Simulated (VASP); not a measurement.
Here is a VASP 6.6.1 calculation.

The input INCAR:

```
SYSTEM = Be
PREC = Accurate
ENCUT = 600
EDIFF = 1E-6
ISMEAR = 0
SIGMA = 0.05
LREAL = .FALSE.
LASPH = .TRUE.
NELM = 120
ALGO = Normal
ISIF = 2
LWAVE = .FALSE.
LCHARG = .TRUE.
LELF = .TRUE.
LVHAR = .TRUE.
NBANDS = 9
GGA_COMPAT = .FALSE.
```

KPOINTS

```
regular mesh
0
G
  24 24 13
  0 0 0
```

File POSCAR:

```
Be
1.0
    2.2281606107      0.0000000000      0.0000000000
   -1.1140803054      1.9296436926      0.0000000000
    0.0000000000      0.0000000000      3.5115684924
Be
2
Direct
    0.3333333333      0.6666666667      0.2500000000
    0.6666666667      0.3333333333      0.7500000000
```

Potentials or basis: VASP PAW LDA potentials, release 64 (Be).

The run is started by

```console
$ cat potpaw_LDA.64/Be/POTCAR > POTCAR
$ mpirun -np 1 vasp_std > vasp.out
```

Estimate the band gap on the k mesh.

zero (bands 2 and 3 overlap by 2.10 eV).

What does it give for the pressure?

0.5 GPa.

The LDA single point behind this (2 atoms in its input) took 39 s on one MPI rank of Intel Xeon (Emerald Rapids). The host was shared with other jobs.
